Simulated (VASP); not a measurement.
Input of a VASP 6.6.1 run:

File INCAR:

```
PREC     = Accurate       # precision mode
ENCUT    = 520            # plane-wave cutoff, eV
EDIFF    = 1E-6           # SCF threshold, eV
ISMEAR   = 0              # smearing method
SIGMA    = 0.005          # smearing width, eV
LREAL    = False          # projectors in reciprocal space
LASPH    = True           # aspherical terms in the spheres
NELM     = 150            # most SCF steps
ALGO     = Normal         # electronic algorithm
ISIF     = 2              # what is computed and relaxed
LWAVE    = False          # write WAVECAR
LCHARG   = False          # write CHGCAR
ISPIN    = 2              # spin polarisation
MAGMOM   = 3              # initial moments
LORBIT   = 11             # projections on sites
GGA      = PE             # functional
IVDW     = 12             # dispersion correction
ISYM     = 0            
NBANDS   = 12             # bands
```

KPOINTS

```
regular mesh
0
Gamma
  1 1 1
```

File POSCAR:

```
N
1.0
   15.0000000000      0.0000000000      0.0000000000
    0.0000000000     15.5000000000      0.0000000000
    0.0000000000      0.0000000000     16.0000000000
N
1
Direct
    0.5000000000      0.5000000000      0.5000000000
```

Potentials or basis: VASP PAW PBE potentials, release 64 (N).

Command:

```console
$ cat potpaw_PBE.64/N/POTCAR > POTCAR
$ mpirun -np 1 vasp_gam > vasp.out
```

Q: Estimate the dispersion energy per atom.

A: 0.000 eV.

Q: Predict the net moment.

A: 3.00 μB per cell.

Q: Estimate the gap between the frontier levels.

A: 4.17 eV.

The PBE+D3(BJ) single point behind this took 7 min on one MPI rank of Intel Xeon Platinum 8375C (Ice Lake). The host was shared with other jobs.
